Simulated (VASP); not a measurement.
# Nb (Im-3m) in VASP: relaxation of cell and atoms with PBEsol

Aim: the relaxation of cell and atoms of Nb with PBEsol.

Program: VASP 6.6.1. These are calculated values, not measurements. Logs are shortened: lines on timing, memory, paths and dates and some standing lists are left out, and cuts for length are marked.

### 1 The cell of the first run

It takes space group Im-3m (No. 229, cubic). Conventional cell: a = 3.268 Å, b = 3.268 Å, c = 3.268 Å, α = 90.00°, β = 90.00°, γ = 90.00°. Within 3.7 Å of Nb (site symmetry m-3m) lie 14 Nb at 2.83 to 3.27 Å.

### 2 Relaxation of cell and atoms, PBEsol

Input file INCAR:

```
  ALGO = Normal
  EDIFF = 1E-6
  EDIFFG = -0.01
  ENCUT = 600
  GGA = PS
  IBRION = 2
  ISIF = 3
  ISMEAR = 0
  LASPH = True
  LCHARG = False
  LREAL = False
  LWAVE = False
  NELM = 80
  NSW = 80
  PREC = Accurate
  SIGMA = 0.1
```

Input file KPOINTS:

```
k-points
0
Gamma
  18 18 18
```

Input file POSCAR:

```
Nb
1.0
   -1.6342171726      1.6342171726      1.6342171726
    1.6342171726     -1.6342171726      1.6342171726
    1.6342171726      1.6342171726     -1.6342171726
Nb
1
Direct
    0.0000000000      0.0000000000      0.0000000000
```

Potentials or basis: VASP PAW PBE potentials, release 64 (Nb_sv).

Started as:

```sh
> cat potpaw_PBE.64/Nb_sv/POTCAR > POTCAR
> mpirun -np 1 vasp_std > vasp.out
```

OUTCAR:

```text
EDIFF = 1E-6
   EDIFFG = -0.01
   ENCUT = 600
   GGA = PS
   IBRION = 2
   ISIF = 3
   ISMEAR = 0
   LASPH = True
   LREAL = False
   NELM = 80
   NSW = 80
   PREC = Accurate

 ion  position               nearest neighbor table
   1  0.000  0.000  0.000-

  LATTYP: Found a body centered cubic cell.
 ALAT       =     3.2684343452

  Lattice vectors:

 A1 = (  -1.6342171726,   1.6342171726,   1.6342171726)
 A2 = (   1.6342171726,  -1.6342171726,   1.6342171726)
 A3 = (   1.6342171726,   1.6342171726,  -1.6342171726)

Analysis of symmetry for initial positions (statically):
=====================================================================
 Subroutine PRICEL returns:
 Original cell was already a primitive cell.

 Routine SETGRP: Setting up the symmetry group for a
 body centered cubic supercell.

 Subroutine GETGRP returns: Found 48 space group operations
 (whereof 48 operations were pure point group operations)
 out of a pool of 48 trial point group operations.

The static configuration has the point symmetry O_h .

Analysis of symmetry for dynamics (positions and initial velocities):
=====================================================================
 Subroutine PRICEL returns:
 Original cell was already a primitive cell.

 Routine SETGRP: Setting up the symmetry group for a
 body centered cubic supercell.

 Subroutine GETGRP returns: Found 48 space group operations
 (whereof 48 operations were pure point group operations)
 out of a pool of 48 trial point group operations.

The dynamic configuration has the point symmetry O_h .

 Subroutine INISYM returns: Found 48 space group operations
 (whereof 48 operations are pure point group operations),
 and found     1 'primitive' translations

----------------------------------------------------------------------------------------

                                     Primitive cell

  volume of cell :      17.4578

  direct lattice vectors                    reciprocal lattice vectors
    -1.634217173  1.634217173  1.634217173     0.000000000  0.305956888  0.305956888
     1.634217173 -1.634217173  1.634217173     0.305956888  0.000000000  0.305956888
     1.634217173  1.634217173 -1.634217173     0.305956888  0.305956888  0.000000000

  length of vectors
     2.830547174  2.830547174  2.830547174     0.432688380  0.432688380  0.432688380

  position of ions in fractional coordinates (direct lattice)
     0.000000000  0.000000000  0.000000000

  ion indices of the primitive-cell ions
   primitive index   ion index
[... 87 lines left out ...]
   EFERMI =   0.00;   METHOD = LEGACY
   ISMEAR =     0;   SIGMA  =   0.10  broadening in eV -4-tet -1-fermi 0-gaus
   EFERMI_NEDOS =   21; number of points for ismear=-14 and -15
   IALGO  =     38    algorithm
   IMIX   =      4    mixing-type and parameters
     AMIX     =   0.40;   BMIX     =  1.00
     AMIX_MAG =   1.60;   BMIX_MAG =  1.00
  volume/ion in A,a.u.               =      17.46       117.81
  Fermi-wavevector in a.u.,A,eV,Ry     =   1.483860  2.804088 29.957848  2.201840
  Thomas-Fermi vector in A             =   2.597469
   LORBIT       =      0    0 simple, 1 ext, 2 COOP (PROOUT), +10 PAW based schemes
   GGA     = PS    functional components
   LHFCALC =     F    Hartree Fock is set to
   AEXX    =    0.0000 exact exchange contribution
   IVDW    =     0    specifies the selected vdW correction
   LEPSILON=     F    determine dielectric tensor
   LRPA    =     F    only Hartree local field effects (RPA)
 conjugate gradient relaxation of ions
 non-spin polarized calculation
 Gauss-broadening in eV      SIGMA  =   0.10
  energy-cutoff  :      600.00
  volume of cell :       17.46
 maximum number of plane-waves:       603
   NGX = 11   NGY = 11   NGZ = 11

--------------------------------------- Ionic step        1  -------------------------------------------

 number of electron      13.0000001 magnetization

 Free energy of the ion-electron system (eV)
  ---------------------------------------------------
  ext. energy  EPLUGINS =         0.00000000
  ---------------------------------------------------
  free energy    TOTEN  =       -10.95566524 eV

  energy without entropy =      -10.94785053  energy(sigma->0) =      -10.95175788

------------------------ aborting loop because EDIFF is reached ----------------------------------------

  FORCE on cell =-STRESS in cart. coord.  units (eV):
  Direction    XX          YY          ZZ          XY          YZ          ZX
  --------------------------------------------------------------------------------------
  -------------------------------------------------------------------------------------
  Total        0.0434954      0.0434954      0.0434954      0.0000000      0.0000000     -0.0000000
  in kB        3.9917623      3.9917623      3.9917623      0.0000000      0.0000000     -0.0000000
  external PRESSURE =       3.9917623 kB  Pullay stress =       0.0000000 kB
[... 57 lines left out ...]
--------------------------------------- Ionic step        3  -------------------------------------------

 number of electron      13.0000001 magnetization

 Free energy of the ion-electron system (eV)
  ---------------------------------------------------
  ext. energy  EPLUGINS =         0.00000000
  ---------------------------------------------------
  free energy    TOTEN  =       -10.95571648 eV

  energy without entropy =      -10.94786864  energy(sigma->0) =      -10.95179256

 E-fermi :  11.4362     XC(G=0): -12.7805

 val. band max:       11.4356330673   @ k =   0.2778   0.1111   0.0556
 cond. band min:      11.4398808545   @ k =   0.3333   0.1667   0.1667
 fundamental gap:      0.0042477871
 Fermi energy:        11.4362036677

 k-point     1 :       0.0000    0.0000    0.0000
  band No.  band energies     occupation
      1     -42.7850      2.00000
      2     -18.0348      2.00000
      3     -18.0348      2.00000
      4     -18.0348      2.00000
      5       5.4263      2.00000
      6      11.8073      0.00000
      7      11.8073      0.00000
      8      11.8073      0.00000
      9      14.8151      0.00000
     10      14.8151      0.00000
[... 287 lines left out ...]
 k-point    24 :       0.3889    0.1111    0.0000
  band No.  band energies     occupation
      1     -42.5068      2.00000
      2     -19.4391      2.00000
      3     -18.5482      2.00000
      4     -18.1147      2.00000
      5       7.9949      2.00000
      6       9.8416      2.00000
      7      12.6475      0.00000
      8      14.7131      0.00000
      9      15.8504      0.00000
     10      18.4621      0.00000

 [... further k-points ...]
[... 5 lines left out ...]
  --------------------------------------------------------------------------------------
  -------------------------------------------------------------------------------------
  Total       -0.0017486     -0.0017486     -0.0017486      0.0000000      0.0000000     -0.0000000
  in kB       -0.1601107     -0.1601107     -0.1601107      0.0000000      0.0000000     -0.0000000
  external PRESSURE =      -0.1601107 kB  Pullay stress =       0.0000000 kB
[... 16 lines left out ...]
  FREE ENERGIE OF THE ION-ELECTRON SYSTEM (eV)
  ---------------------------------------------------
  free  energy   TOTEN  =       -10.9557164832 eV

  energy  without entropy=      -10.9478686429  energy(sigma->0) =      -10.95179256

 reached required accuracy - stopping structural energy minimisation
```

Wall time 28 s (1 thread of Intel Xeon 6975P-C (Granite Rapids), shared host); peak memory 0.17 GiB.

What came out:

```yaml
Free_energy: -10.9557 eV
Relaxed_volume: 17.50 Å³/atom
Relaxed_cell: a = 2.833 Å, b = 2.833 Å, c = 2.833 Å, α = 109.47°, β = 109.47°, γ = 109.47°
Space_group_after_relaxing_to_0.1_Å: Im-3m (No. 229)
Energy_gained_by_relaxing: 0.1 meV/atom
Ionic_steps: 3
Pressure_after_relaxing: 0.0 GPa
Band_gap_on_the_k_mesh: zero (an odd number of electrons rules out a gap without spin polarisation)
```

Final structure:
```
Nb
1.0
    -1.63547    1.63547    1.63547
     1.63547   -1.63547    1.63547
     1.63547    1.63547   -1.63547
Nb
1
Direct
  0.00000 0.00000 0.00000
```

Levels at points of the mesh, in eV from the Fermi level:
```
           k point  band 4  band 5  band 6  band 7  band 8  band 9
(0.00, 0.00, 0.00)  -29.47   -6.01    0.37    0.37    0.37    3.38
(0.50, 0.00, 0.00)  -29.49   -3.85   -1.74    2.44    3.43    4.14
(0.50, 0.50, 0.50)  -30.49   -3.89   -3.89    5.86    5.86    5.86
```

Caveat: the PAW data sets were made with another functional, which shifts forces and pressure a little.
